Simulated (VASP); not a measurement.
YbAl2, 6 atoms in the cell. The structure is cubic, space group Fd-3m (No. 227). The conventional cell has a = 7.973 Å, b = 7.973 Å, c = 7.973 Å, α = 90.00°, β = 90.00°, γ = 90.00°. Yb (site symmetry -43m) has 12 Al at 3.31 Å and 4 Yb at 3.45 Å within 4.3 Å. Al (site symmetry -3m) has 6 Al at 2.82 Å and 6 Yb at 3.31 Å within 3.7 Å. 

* Program: VASP 6.6.1
* Task: single point
* Functional: PBEsol
* Potentials or basis: VASP PAW PBE potentials, release 64 (Yb, Al)
* Cutoff: 600 eV
* k mesh: 6 × 6 × 6
* Occupations: fermi-dirac, width 0.05 eV
* Spin: collinear spin, ferromagnetic start
* Starting moments: [1.0, 1.0, 0.0, 0.0, 0.0, 0.0] μB
* Dipole correction: no
* Further INCAR settings: ALGO = Normal; EDIFF = 1e-06; NBANDS = 43

Potentials or basis: VASP PAW PBE potentials, release 64 (Yb, Al).

Command:

```bash
$ cat potpaw_PBE.64/Yb/POTCAR potpaw_PBE.64/Al/POTCAR > POTCAR
$ mpirun -np 1 vasp_std > vasp.out
```

Hardware: 1 thread of Intel Xeon 8259CL, on a shared host.

Question: How long does it take, and how much memory?

Answer: It took 25 min on 1 thread of Intel Xeon 8259CL, on a shared host, peak memory 0.53 GiB. Counts: scf iterations 47, k points 16.
